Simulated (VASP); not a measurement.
# Au (Fm-3m) in VASP: single point with PBEsol

Aim: the single point of Au with PBEsol.

Everything below comes from runs of VASP 6.6.1. Logs are shortened: lines on timing, memory, paths and dates and some standing lists are left out, and cuts for length are marked.

### 1 The cell of the first run

The structure is cubic, space group Fm-3m (No. 225). Conventional cell: a = 4.084 Å, b = 4.084 Å, c = 4.084 Å, α = 90.00°, β = 90.00°, γ = 90.00°. Within 3.8 Å of Au (site symmetry m-3m) lie 12 Au at 2.89 Å.

### 2 Single point, PBEsol, non-collinear spin, zero start, spin-orbit coupling

INCAR reads:

```
SYSTEM = Au
ALGO = Normal ; EDIFF = 1E-6
ENCUT = 500 ; GGA = PS
GGA_COMPAT = .False. ; ISIF = 2
ISMEAR = 0 ; LASPH = .True.
LCHARG = .False. ; LMAXMIX = 4
LNONCOLLINEAR = .True. ; LORBIT = 11
LORBMOM = .True. ; LREAL = .False.
LSORBIT = .True. ; LWAVE = .False.
MAGMOM = 0 0 0 ; NBANDS = 22
NELM = 200 ; PREC = Accurate
SIGMA = 0.1
```

KPOINTS reads:

```
k-points
0
Gamma
  18 18 18
  0 0 0
```

POSCAR reads:

```
Au
1.0
    0.0000000000      2.0418614858      2.0418614858
    2.0418614858      0.0000000000      2.0418614858
    2.0418614858      2.0418614858      0.0000000000
Au
1
Direct
    0.0000000000      0.0000000000      0.0000000000
```

Potentials or basis: VASP PAW PBE potentials, release 64 (Au).

Run with:

```
$ cat potpaw_PBE.64/Au/POTCAR > POTCAR
$ mpirun -np 1 vasp_ncl > vasp.out
```

OUTCAR:

```text
SYSTEM = Au
   EDIFF = 1E-6
   ENCUT = 500
   GGA = PS
   ISIF = 2
   ISMEAR = 0
   LASPH = .True.
   LNONCOLLINEAR = .True.
   LORBIT = 11
   LREAL = .False.
   LSORBIT = .True.
   NELM = 200
   PREC = Accurate

 ion  position               nearest neighbor table
   1  0.000  0.000  0.000-

  LATTYP: Found a face centered cubic cell.
 ALAT       =     4.0837229716

  Lattice vectors:

 A1 = (   0.0000000000,   2.0418614858,   2.0418614858)
 A2 = (   2.0418614858,   0.0000000000,   2.0418614858)
 A3 = (   2.0418614858,   2.0418614858,   0.0000000000)

Analysis of symmetry for initial positions (statically):
=====================================================================
 Subroutine PRICEL returns:
 Original cell was already a primitive cell.

 Routine SETGRP: Setting up the symmetry group for a
 face centered cubic supercell.

 Subroutine GETGRP returns: Found 48 space group operations
 (whereof 48 operations were pure point group operations)
 out of a pool of 48 trial point group operations.

The static configuration has the point symmetry O_h .

Analysis of symmetry for dynamics (positions and initial velocities):
=====================================================================
 Subroutine PRICEL returns:
 Original cell was already a primitive cell.

 Routine SETGRP: Setting up the symmetry group for a
 face centered cubic supercell.

 Subroutine GETGRP returns: Found 48 space group operations
 (whereof 48 operations were pure point group operations)
 out of a pool of 48 trial point group operations.

The dynamic configuration has the point symmetry O_h .

Analysis of structural, dynamic, and magnetic symmetry:
=====================================================================
 Subroutine PRICEL returns:
 Original cell was already a primitive cell.

 Routine SETGRP: Setting up the symmetry group for a
 face centered cubic supercell.

 Subroutine GETGRP returns: Found 48 space group operations
 (whereof 48 operations were pure point group operations)
 out of a pool of 48 trial point group operations.

The overall configuration has the point symmetry O_h .

 Subroutine INISYM returns: Found 48 space group operations
 (whereof 48 operations are pure point group operations),
 and found     1 'primitive' translations

----------------------------------------------------------------------------------------

                                     Primitive cell

  volume of cell :      17.0259

  direct lattice vectors                    reciprocal lattice vectors
     0.000000000  2.041861486  2.041861486    -0.244874593  0.244874593  0.244874593
     2.041861486  0.000000000  2.041861486     0.244874593 -0.244874593  0.244874593
     2.041861486  2.041861486  0.000000000     0.244874593  0.244874593 -0.244874593

  length of vectors
     2.887628206  2.887628206  2.887628206     0.424135236  0.424135236  0.424135236

  position of ions in fractional coordinates (direct lattice)
     0.000000000  0.000000000  0.000000000

  ion indices of the primitive-cell ions
   primitive index   ion index
                 1           1

----------------------------------------------------------------------------------------

 KPOINTS: k-points

Automatic generation of k-mesh.
 Grid dimensions read from file:
 generate k-points for:   18   18   18

 Generating k-lattice:

  Cartesian coordinates                     Fractional coordinates (reciprocal lattice)
    -0.013604144  0.013604144  0.013604144     0.055555556  0.000000000  0.000000000
     0.013604144 -0.013604144  0.013604144     0.000000000  0.055555556  0.000000000
     0.013604144  0.013604144 -0.013604144     0.000000000  0.000000000  0.055555556

  Length of vectors
     0.023563069  0.023563069  0.023563069

[... 42 lines left out ...]
   NGXF,Y,Z  is equivalent  to a cutoff of  27.63, 27.63, 27.63 a.u.
 SYSTEM =  Au
   PREC   = accura    normal or accurate (medium, high low for compatibility)
   ISTART =      0    job   : 0-new  1-cont  2-samecut
   ICHARG =      2    charge: 1-file 2-atom 10-const
   ISPIN  =      1    spin polarized calculation?
   LNONCOLLINEAR =      T non collinear calculations
   LSORBIT =      T    spin-orbit coupling
   LASPH  =      T    aspherical Exc in radial PAW
   ENCUT  =  500.0 eV  36.75 Ry    6.06 a.u.   5.26  5.26  5.26*2*pi/ulx,y,z
   NELM   =    200;   NELMIN=  2; NELMDL= -5     # of ELM steps
   EDIFF  = 0.1E-05   stopping-criterion for ELM
   LREAL  =      F    real-space projection
   EDIFFG = 0.1E-04   stopping-criterion for IOM
   NSW    =      0    number of steps for IOM
   IBRION =     -1    ionic relax: 0-MD 1-quasi-New 2-CG
   NFREE  =      0    steps in history (QN), initial steepest desc. (CG)
   ISIF   =      2    stress and relaxation
   ISYM   =      2    0-nonsym 1-usesym 2-fastsym
   POTIM  = 0.5000    time-step for ionic-motion
   TEBEG  =    0.0;   TEEND  =   0.0 temperature during run
   PSTRESS=    0.0 pullay stress
   NELECT =      11.0000    total number of electrons
   NUPDOWN=      -1.0000    fix difference up-down
   EMIN   =  10.00;   EMAX   =-10.00  energy-range for DOS
   EFERMI =   0.00;   METHOD = LEGACY
   ISMEAR =     0;   SIGMA  =   0.10  broadening in eV -4-tet -1-fermi 0-gaus
   EFERMI_NEDOS =   21; number of points for ismear=-14 and -15
   IALGO  =     38    algorithm
   IMIX   =      4    mixing-type and parameters
     AMIX     =   0.40;   BMIX     =  1.00
     AMIX_MAG =   1.60;   BMIX_MAG =  1.00
  volume/ion in A,a.u.               =      17.03       114.90
  Fermi-wavevector in a.u.,A,eV,Ry     =   1.415260  2.674453 27.251923  2.002960
  Thomas-Fermi vector in A             =   2.536717
   LORBIT       =     11    0 simple, 1 ext, 2 COOP (PROOUT), +10 PAW based schemes
   GGA     = PS    functional components
   LHFCALC =     F    Hartree Fock is set to
   AEXX    =    0.0000 exact exchange contribution
   IVDW    =     0    specifies the selected vdW correction
   LEPSILON=     F    determine dielectric tensor
   LRPA    =     F    only Hartree local field effects (RPA)
 Gauss-broadening in eV      SIGMA  =   0.10
  energy-cutoff  :      500.00
  volume of cell :       17.03
 maximum number of plane-waves:       888
 NGX is ok and might be reduce to    24

 number of electron      11.0000000 magnetization      -0.0000000      0.0000000      0.0000000

 number of electron      11.0000000 magnetization      -0.0000000     -0.0000000     -0.0000000

 number of electron      11.0000000 magnetization       0.0000000      0.0000000      0.0000000

 Free energy of the ion-electron system (eV)
  ---------------------------------------------------
  ext. energy  EPLUGINS =         0.00000000
  ---------------------------------------------------
  free energy    TOTEN  =        -4.21858152 eV

  energy without entropy =       -4.21707195  energy(sigma->0) =       -4.21782673

 E-fermi :   9.3218     XC(G=0): -12.8976

 val. band max:        9.3062909113   @ k =   0.5000   0.1667   0.0556
 cond. band min:       9.3425705265   @ k =   0.5000   0.2778   0.1111
 fundamental gap:      0.0362796152
 Fermi energy:         9.3217796378

 k-point     1 :       0.0000    0.0000    0.0000
  band No.  band energies     occupation
      1      -0.6378      1.00000
      2      -0.6378      1.00000
      3       3.9821      1.00000
      4       3.9821      1.00000
      5       3.9821      1.00000
      6       3.9821      1.00000
[... 589 lines left out ...]
     21      30.8325      0.00000
     22      30.8325      0.00000

 [... further k-points ...]
[... 5 lines left out ...]
  --------------------------------------------------------------------------------------
  -------------------------------------------------------------------------------------
  Total       -0.1497986     -0.1497986     -0.1497986      0.0000000     -0.0000000     -0.0000000
  in kB      -14.0964398    -14.0964398    -14.0964398      0.0000000     -0.0000000     -0.0000000
  external PRESSURE =     -14.0964398 kB  Pullay stress =       0.0000000 kB

 VOLUME and BASIS-vectors are now :
 -----------------------------------------------------------------------------
  energy-cutoff  :      500.00
  volume of cell :       17.03
      direct lattice vectors                 reciprocal lattice vectors
     0.000000000  2.041861486  2.041861486    -0.244874593  0.244874593  0.244874593
     2.041861486  0.000000000  2.041861486     0.244874593 -0.244874593  0.244874593
     2.041861486  2.041861486  0.000000000     0.244874593  0.244874593 -0.244874593

 POSITION                                       TOTAL-FORCE (eV/Angst)
 -----------------------------------------------------------------------------------
      0.00000      0.00000      0.00000         0.000000     -0.000000      0.000000
 -----------------------------------------------------------------------------------
    total drift:                               -0.000000      0.000000     -0.000000

  FREE ENERGIE OF THE ION-ELECTRON SYSTEM (eV)
  ---------------------------------------------------
  free  energy   TOTEN  =        -4.2185815162 eV

  energy  without entropy=       -4.2170719454  energy(sigma->0) =       -4.21782673

 orbital moment (x)

 # of ion     p       d       tot
 ----------------------------------------
  1         0.000   0.000   0.000
 ----------------------------------------
            0.000   0.000   0.000

 orbital moment (y)

 # of ion     p       d       tot
 ----------------------------------------
  1         0.000   0.000   0.000
 ----------------------------------------
            0.000   0.000   0.000

 orbital moment (z)

 # of ion     p       d       tot
 ----------------------------------------
  1         0.000   0.000   0.000
 ----------------------------------------
            0.000   0.000   0.000

 Spin-Orbit-Coupling matrix elements

 Ion:    1  E_soc:     -0.5907677
 l=   1
     0.0000000    -0.0266873    -0.0266873
    -0.0266873     0.0000000    -0.0266873
    -0.0266873    -0.0266873     0.0000000
 l=   2
     0.0000000    -0.0156494     0.0000000    -0.0156494    -0.0561246
    -0.0156494     0.0000000    -0.0420935    -0.0156494    -0.0140312
     0.0000000    -0.0420935     0.0000000    -0.0420935     0.0000000
    -0.0156494    -0.0156494    -0.0420935     0.0000000    -0.0140312
    -0.0561246    -0.0140312     0.0000000    -0.0140312     0.0000000
 l=   3
     0.0000000     0.0000000     0.0000000     0.0000000     0.0000000     0.0000000     0.0000000
     0.0000000     0.0000000     0.0000000     0.0000000     0.0000000     0.0000000     0.0000000
     0.0000000     0.0000000     0.0000000     0.0000000     0.0000000     0.0000000     0.0000000
     0.0000000     0.0000000     0.0000000     0.0000000     0.0000000     0.0000000     0.0000000
     0.0000000     0.0000000     0.0000000     0.0000000     0.0000000     0.0000000     0.0000000
     0.0000000     0.0000000     0.0000000     0.0000000     0.0000000     0.0000000     0.0000000
     0.0000000     0.0000000     0.0000000     0.0000000     0.0000000     0.0000000     0.0000000

 total charge

# of ion       s       p       d       tot
------------------------------------------
    1        0.538   0.374   8.728   9.640

 magnetization (x)

# of ion       s       p       d       tot
------------------------------------------
    1       -0.000   0.000   0.000  -0.000

 magnetization (y)

# of ion       s       p       d       tot
------------------------------------------
    1        0.000  -0.000   0.000  -0.000

 magnetization (z)

# of ion       s       p       d       tot
------------------------------------------
    1       -0.000  -0.000  -0.000  -0.000
```

Wall time 4.3 min (1 thread of Intel Xeon 8259CL, shared host); peak memory 0.27 GiB.

Results:

| Quantity | Value |
| --- | --- |
| Free energy | -4.2186 eV |
| Pressure | -1.4 GPa |
| Net moment | 0.00 μB per cell |
| Valence electrons inside the program's atomic spheres | Au 9.64 |

Moments on the atoms (μB; x, y, z):
```
Au  0.00 0.00 0.00
```

Caveat: the PAW data sets were made with another functional, which shifts forces and pressure a little.
